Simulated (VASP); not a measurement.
# BiO4 (P-3m1) in VASP: single point with PBE+D4

Aim: the single point of BiO4 with PBE+D4.

Everything below comes from runs of VASP 6.6.1. Logs are shortened: lines on timing, memory, paths and dates and some standing lists are left out, and cuts for length are marked.

### 1 The cell of the first run

It takes space group P-3m1 (No. 164, trigonal). Conventional cell: a = 3.335 Å, b = 3.335 Å, c = 8.984 Å, α = 90.00°, β = 90.00°, γ = 120.00°. Bi (site symmetry -3m) has 6 O at 2.23 Å within 2.9 Å. O (site symmetry 3m) has 3 Bi at 2.23 Å and 3 O at 2.95 Å within 3.0 Å. O (site symmetry 3m) has 3 O at 1.95 Å within 2.6 Å.

### 2 Single point, PBE+D4

Contents of INCAR:

```
ALGO = Normal
EDIFF = 1E-6
ENCUT = 600
GGA = PE
GGA_COMPAT = False
ISIF = 2
ISMEAR = 0
IVDW = 13
LASPH = True
LCHARG = False
LREAL = False
LWAVE = False
NBANDS = 28
NELM = 120
PREC = Accurate
SIGMA = 0.1
```

Contents of KPOINTS:

```
k-points
0
Gamma
  12 12 4
```

Contents of POSCAR:

```
BiO4
1.0
    3.3350934315      0.0000000000      0.0000000000
   -1.6675467157      2.8882756356      0.0000000000
    0.0000000000      0.0000000000      8.9836453057
Bi O
1 4
Direct
    0.0000000000      0.0000000000      0.0000000000
    0.3333333333      0.6666666667      0.8754689140
    0.3333333333      0.6666666667      0.4820130859
    0.6666666667      0.3333333333      0.1245310860
    0.6666666667      0.3333333333      0.5179869141
```

Potentials or basis: VASP PAW PBE potentials, release 64 (Bi_d, O).

The run is started by

```
$ cat potpaw_PBE.64/Bi_d/POTCAR potpaw_PBE.64/O/POTCAR > POTCAR
$ mpirun -np 1 vasp_std > vasp.out
```

OUTCAR:

```text
EDIFF = 1E-6
   ENCUT = 600
   GGA = PE
   ISIF = 2
   ISMEAR = 0
   IVDW = 13
   LASPH = True
   LREAL = False
   NELM = 120
   PREC = Accurate

 ion  position               nearest neighbor table
   1  0.000  0.000  0.000-   2 2.23   4 2.23   2 2.23   4 2.23   4 2.23   2 2.23
   2  0.333  0.667  0.875-   1 2.23   1 2.23   1 2.23
   3  0.333  0.667  0.482-   5 1.95   5 1.95   5 1.95
   4  0.667  0.333  0.125-   1 2.23   1 2.23   1 2.23
   5  0.667  0.333  0.518-   3 1.95   3 1.95   3 1.95

  LATTYP: Found a hexagonal cell.
 ALAT       =     3.3350934315
 C/A-ratio  =     2.6936712540

  Lattice vectors:

 A1 = (   3.3350934315,   0.0000000000,   0.0000000000)
 A2 = (  -1.6675467157,   2.8882756356,   0.0000000000)
 A3 = (   0.0000000000,   0.0000000000,   8.9836453057)

Analysis of symmetry for initial positions (statically):
=====================================================================
 Subroutine PRICEL returns:
 Original cell was already a primitive cell.

 Routine SETGRP: Setting up the symmetry group for a
 hexagonal supercell.

 Subroutine GETGRP returns: Found 12 space group operations
 (whereof 12 operations were pure point group operations)
 out of a pool of 24 trial point group operations.

The static configuration has the point symmetry D_3d.

Analysis of symmetry for dynamics (positions and initial velocities):
=====================================================================
 Subroutine PRICEL returns:
 Original cell was already a primitive cell.

 Routine SETGRP: Setting up the symmetry group for a
 hexagonal supercell.

 Subroutine GETGRP returns: Found 12 space group operations
 (whereof 12 operations were pure point group operations)
 out of a pool of 24 trial point group operations.

The dynamic configuration has the point symmetry D_3d.

 Subroutine INISYM returns: Found 12 space group operations
 (whereof 12 operations are pure point group operations),
 and found     1 'primitive' translations

----------------------------------------------------------------------------------------

                                     Primitive cell

  volume of cell :      86.5365

  direct lattice vectors                    reciprocal lattice vectors
     3.335093431  0.000000000  0.000000000     0.299841675  0.173113672  0.000000000
    -1.667546716  2.888275636  0.000000000     0.000000000  0.346227343  0.000000000
     0.000000000  0.000000000  8.983645306     0.000000000  0.000000000  0.111313388

  length of vectors
     3.335093431  3.335093431  8.983645306     0.346227343  0.346227343  0.111313388

  position of ions in fractional coordinates (direct lattice)
     0.000000000  0.000000000  0.000000000
     0.333333333  0.666666667  0.875468914
     0.333333333  0.666666667  0.482013086
     0.666666667  0.333333333  0.124531086
     0.666666667  0.333333333  0.517986914

  ion indices of the primitive-cell ions
   primitive index   ion index
                 1           1
                 2           2
                 3           3
                 4           4
                 5           5

----------------------------------------------------------------------------------------

 KPOINTS: k-points

Automatic generation of k-mesh.
 Grid dimensions read from file:
 generate k-points for:   12   12    4

 Generating k-lattice:

  Cartesian coordinates                     Fractional coordinates (reciprocal lattice)
     0.024986806  0.014426139  0.000000000     0.083333333 -0.000000000  0.000000000
     0.000000000  0.028852279  0.000000000     0.000000000  0.083333333  0.000000000
     0.000000000  0.000000000  0.027828347     0.000000000  0.000000000  0.250000000

  Length of vectors
     0.028852279  0.028852279  0.027828347

  Shift w.r.t. Gamma in fractional coordinates (k-lattice)
     0.000000000  0.000000000  0.000000000

 Subroutine IBZKPT returns following result:
 ===========================================

 Found     69 irreducible k-points:

 Following reciprocal coordinates:
            Coordinates               Weight
  0.000000  0.000000  0.000000      1.000000
  0.083333  0.000000  0.000000      6.000000
  0.166667  0.000000  0.000000      6.000000
  0.250000  0.000000  0.000000      6.000000
  0.333333  0.000000  0.000000      6.000000
  0.416667  0.000000  0.000000      6.000000
[... 16 lines left out ...]
  0.166667  0.000000  0.250000      6.000000
  0.000000  0.166667  0.250000      6.000000
 [... further k-points ...]
   k-points           NKPTS =     69   k-points in BZ     NKDIM =     69   number of bands    NBANDS=     28
   number of dos      NEDOS =    301   number of ions     NIONS =      5
   total plane-waves  NPLWV =  56448
   dimension x,y,z NGX =    28 NGY =   28 NGZ =   72
   dimension x,y,z NGXF=    56 NGYF=   56 NGZF=  144
   ions per type =               1   4
   NGX,Y,Z   is equivalent  to a cutoff of  13.96, 13.96, 13.32 a.u.
   NGXF,Y,Z  is equivalent  to a cutoff of  27.91, 27.91, 26.65 a.u.
 SYSTEM =  unknown system
   PREC   = accura    normal or accurate (medium, high low for compatibility)
   ISTART =      0    job   : 0-new  1-cont  2-samecut
   ICHARG =      2    charge: 1-file 2-atom 10-const
   ISPIN  =      1    spin polarized calculation?
   LNONCOLLINEAR =      F non collinear calculations
   LSORBIT =      F    spin-orbit coupling
   LASPH  =      T    aspherical Exc in radial PAW
   ENCUT  =  600.0 eV  44.10 Ry    6.64 a.u.   6.66  6.66 17.94*2*pi/ulx,y,z
   NELM   =    120;   NELMIN=  2; NELMDL= -5     # of ELM steps
   EDIFF  = 0.1E-05   stopping-criterion for ELM
   LREAL  =      F    real-space projection
   EDIFFG = 0.1E-04   stopping-criterion for IOM
   NSW    =      0    number of steps for IOM
   IBRION =     -1    ionic relax: 0-MD 1-quasi-New 2-CG
   NFREE  =      0    steps in history (QN), initial steepest desc. (CG)
   ISIF   =      2    stress and relaxation
   ISYM   =      2    0-nonsym 1-usesym 2-fastsym
   POTIM  = 0.5000    time-step for ionic-motion
   TEBEG  =    0.0;   TEEND  =   0.0 temperature during run
   PSTRESS=    0.0 pullay stress
   NELECT =      39.0000    total number of electrons
   NUPDOWN=      -1.0000    fix difference up-down
   EMIN   =  10.00;   EMAX   =-10.00  energy-range for DOS
   EFERMI =   0.00;   METHOD = LEGACY
   ISMEAR =     0;   SIGMA  =   0.10  broadening in eV -4-tet -1-fermi 0-gaus
   EFERMI_NEDOS =   21; number of points for ismear=-14 and -15
   IALGO  =     38    algorithm
   IMIX   =      4    mixing-type and parameters
     AMIX     =   0.40;   BMIX     =  1.00
     AMIX_MAG =   1.60;   BMIX_MAG =  1.00
  volume/ion in A,a.u.               =      17.31       116.80
  Fermi-wavevector in a.u.,A,eV,Ry     =   1.255153  2.371895 21.434737  1.575409
  Thomas-Fermi vector in A             =   2.388923
   LORBIT       =      0    0 simple, 1 ext, 2 COOP (PROOUT), +10 PAW based schemes
   GGA     = PE    functional components
   LHFCALC =     F    Hartree Fock is set to
   AEXX    =    0.0000 exact exchange contribution
   IVDW    =    13    specifies the selected vdW correction
   LEPSILON=     F    determine dielectric tensor
   LRPA    =     F    only Hartree local field effects (RPA)
 non-spin polarized calculation
 Gauss-broadening in eV      SIGMA  =   0.10
  energy-cutoff  :      600.00
  volume of cell :       86.54
 maximum number of plane-waves:      2928
 NGX is ok and might be reduce to    28

 number of electron      39.0000006 magnetization

 Free energy of the ion-electron system (eV)
  ---------------------------------------------------
  ext. energy  EPLUGINS =         0.00000000
  ---------------------------------------------------
  free energy    TOTEN  =       -22.15746305 eV

  energy without entropy =      -22.13213213  energy(sigma->0) =      -22.14479759

 E-fermi :   1.3124     XC(G=0):  -8.6251

 val. band max:        1.3070265351   @ k =   0.1667   0.1667   0.5000
 cond. band min:       1.3589928568   @ k =   0.4167   0.0833   0.5000
 fundamental gap:      0.0519663216
 Fermi energy:         1.3123844500

 k-point     1 :       0.0000    0.0000    0.0000
  band No.  band energies     occupation
      1     -22.0010      2.00000
      2     -21.9373      2.00000
      3     -21.9373      2.00000
      4     -21.7608      2.00000
      5     -21.7608      2.00000
      6     -18.7728      2.00000
[... 20 lines left out ...]
     27      10.6495      0.00000
     28      14.1837      0.00000

 k-point     2 :       0.0833    0.0000    0.0000
  band No.  band energies     occupation
      1     -21.9891      2.00000
      2     -21.9576      2.00000
      3     -21.9205      2.00000
      4     -21.7803      2.00000
      5     -21.7632      2.00000
      6     -18.7057      2.00000
[... 20 lines left out ...]
     27      10.6980      0.00000
     28      13.5766      0.00000

 k-point     3 :       0.1667    0.0000    0.0000
  band No.  band energies     occupation
      1     -22.0581      2.00000
      2     -21.9254      2.00000
      3     -21.8756      2.00000
      4     -21.8167      2.00000
      5     -21.7685      2.00000
      6     -18.5041      2.00000
[... 20 lines left out ...]
     27      10.8415      0.00000
     28      12.4079      0.00000

 k-point     4 :       0.2500    0.0000    0.0000
  band No.  band energies     occupation
      1     -22.1840      2.00000
      2     -21.8850      2.00000
      3     -21.8259      2.00000
      4     -21.8245      2.00000
      5     -21.7645      2.00000
      6     -18.1791      2.00000
[... 20 lines left out ...]
     27      10.9528      0.00000
     28      11.6517      0.00000

 k-point     5 :       0.3333    0.0000    0.0000
  band No.  band energies     occupation
      1     -22.3088      2.00000
      2     -21.8991      2.00000
      3     -21.8112      2.00000
      4     -21.7770      2.00000
      5     -21.7217      2.00000
      6     -17.7765      2.00000
[... 20 lines left out ...]
     27      10.6796      0.00000
     28      11.7068      0.00000

 k-point     6 :       0.4167    0.0000    0.0000
  band No.  band energies     occupation
      1     -22.3970      2.00000
      2     -21.9163      2.00000
      3     -21.8150      2.00000
      4     -21.7351      2.00000
      5     -21.6761      2.00000
      6     -17.4026      2.00000
[... 463 lines left out ...]
      5     -21.7632      2.00000
      6     -18.7054      2.00000
[... 20 lines left out ...]
     27      10.5001      0.00000
     28      13.4602      0.00000

 k-point    22 :       0.0000    0.0833    0.2500
  band No.  band energies     occupation
      1     -21.9891      2.00000
      2     -21.9576      2.00000
      3     -21.9205      2.00000
      4     -21.7803      2.00000
      5     -21.7632      2.00000
      6     -18.7054      2.00000
[... 20 lines left out ...]
     27      10.4676      0.00000
     28      13.4775      0.00000

 k-point    23 :       0.1667    0.0000    0.2500
  band No.  band energies     occupation
      1     -22.0581      2.00000
      2     -21.9254      2.00000
      3     -21.8756      2.00000
      4     -21.8167      2.00000
      5     -21.7685      2.00000
      6     -18.5038      2.00000
[... 20 lines left out ...]
     27      10.7443      0.00000
     28      12.3058      0.00000

 k-point    24 :       0.0000    0.1667    0.2500
  band No.  band energies     occupation
      1     -22.0582      2.00000
      2     -21.9254      2.00000
      3     -21.8756      2.00000
      4     -21.8167      2.00000
      5     -21.7685      2.00000
      6     -18.5038      2.00000
[... 20 lines left out ...]
     27      10.6200      0.00000
     28      12.3358      0.00000

 [... further k-points ...]

------------------------ aborting loop because EDIFF is reached ----------------------------------------

  DFT-D4 for vdW energy calculation

  Edisp (eV):   -0.76650

  FORCE on cell =-STRESS in cart. coord.  units (eV):
  Direction    XX          YY          ZZ          XY          YZ          ZX
  --------------------------------------------------------------------------------------
  -------------------------------------------------------------------------------------
  Total      -0.72761    -0.72761    -0.73022    -0.00000    -0.00000    -0.00000
  in kB     -13.47129   -13.47129   -13.51970    -0.00000    -0.00000    -0.00000
  external pressure =      -13.49 kB  Pullay stress =        0.00 kB

 VOLUME and BASIS-vectors are now :
 -----------------------------------------------------------------------------
  energy-cutoff  :      600.00
  volume of cell :       86.54
      direct lattice vectors                 reciprocal lattice vectors
     3.335093431  0.000000000  0.000000000     0.299841675  0.173113672  0.000000000
    -1.667546716  2.888275636  0.000000000     0.000000000  0.346227343  0.000000000
     0.000000000  0.000000000  8.983645306     0.000000000  0.000000000  0.111313388

 POSITION                                       TOTAL-FORCE (eV/Angst)
 -----------------------------------------------------------------------------------
      0.00000      0.00000      0.00000        -0.000000      0.000000     -0.000000
     -0.00000      1.92552      7.86490         0.000000      0.000000     -0.013124
     -0.00000      1.92552      4.33023        -0.000000      0.000000     -0.010439
      1.66755      0.96276      1.11874        -0.000000      0.000000      0.013124
      1.66755      0.96276      4.65341        -0.000000      0.000000      0.010439
 -----------------------------------------------------------------------------------
    total drift:                                0.000000     -0.000000      0.000000

  FREE ENERGIE OF THE ION-ELECTRON SYSTEM (eV)
  ---------------------------------------------------
  free  energy   TOTEN  =       -22.9239637048 eV

  energy  without entropy=      -22.8986327853  energy(sigma->0) =      -22.91129825
```

Wall time 4.1 min (1 thread of Intel Xeon 8481C, shared host); peak memory 0.33 GiB.

Results:

- Free energy: -22.9240 eV
- Pressure: -1.3 GPa
- Largest force: 0.013 eV/Å
- Band gap on the k mesh: zero (an odd number of electrons rules out a gap without spin polarisation)
- Dispersion energy per atom: -0.153 eV

Forces in eV/Å, atoms in the order of the input:
```
Bi   0.000  0.000  0.000
O    0.000  0.000 -0.013
O    0.000  0.000 -0.010
O    0.000  0.000  0.013
O    0.000  0.000  0.010
```

Levels at points of the mesh, in eV from the Fermi level:
| k point | band 18 | band 19 | band 20 | band 21 | band 22 | band 23 |
| --- | --- | --- | --- | --- | --- | --- |
| (0.00, 0.00, 0.00) | -2.41 | -1.29 | 0.06 | 0.44 | 0.44 | 1.97 |
| (0.50, 0.00, 0.00) | -1.63 | -1.37 | -0.05 | 0.83 | 1.70 | 3.49 |
| (0.00, 0.00, 0.50) | -2.62 | -1.19 | 0.05 | 0.44 | 0.44 | 1.96 |
| (0.50, 0.00, 0.50) | -1.63 | -1.36 | -0.06 | 0.83 | 1.70 | 3.50 |

Caveat: spin-orbit coupling is left out, which moves the levels of the heavy elements; an odd number of electrons without spin polarisation forces a metal; a magnetic or distorted state may lie lower.

The gap in the log of VASP goes by the Fermi energy; the results here count the filled bands.